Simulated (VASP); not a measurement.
Input of a VASP 6.6.1 run:

File INCAR:

```
SYSTEM = AlAs
PREC = Accurate ; ENCUT = 500
EDIFF = 1E-6 ; ISMEAR = -1
SIGMA = 0.05 ; LREAL = .FALSE.
LASPH = .TRUE. ; NELM = 120
ALGO = Normal ; ISIF = 2
LWAVE = .FALSE. ; LCHARG = .TRUE.
GGA = RE ; IVDW = 12
LELF = .TRUE. ; LVHAR = .TRUE.
NBANDS = 11 ; GGA_COMPAT = .FALSE.
```

File KPOINTS:

```
regular mesh
0
G
  8 8 8
  0 0 0
```

POSCAR

```
AlAs
1.0
    0.0000000000      2.8676463766      2.8676463766
    2.8676463766      0.0000000000      2.8676463766
    2.8676463766      2.8676463766      0.0000000000
As Al
1 1
Direct
    0.7500000000      0.7500000000      0.7500000000
    0.0000000000      0.0000000000      0.0000000000
```

Potentials or basis: VASP PAW PBE potentials, release 64 (As, Al).

The run is started by

```bash
$ cat potpaw_PBE.64/As/POTCAR potpaw_PBE.64/Al/POTCAR > POTCAR
$ mpirun -np 1 vasp_std > vasp.out
```

Problem. What does it give for the dispersion energy per atom?

Solution. -0.586 eV.

Problem. What does it give for the pressure?

Solution. -3.5 GPa.

Caveat: the cell stands under tension; the PAW data sets were made with another functional, which shifts forces and pressure a little.

The revPBE+D3(BJ) single point behind this (2 atoms in its input) needed 22 s of wall time on one MPI rank of Intel Xeon 8259CL. The host was shared with other jobs, which can slow a run.
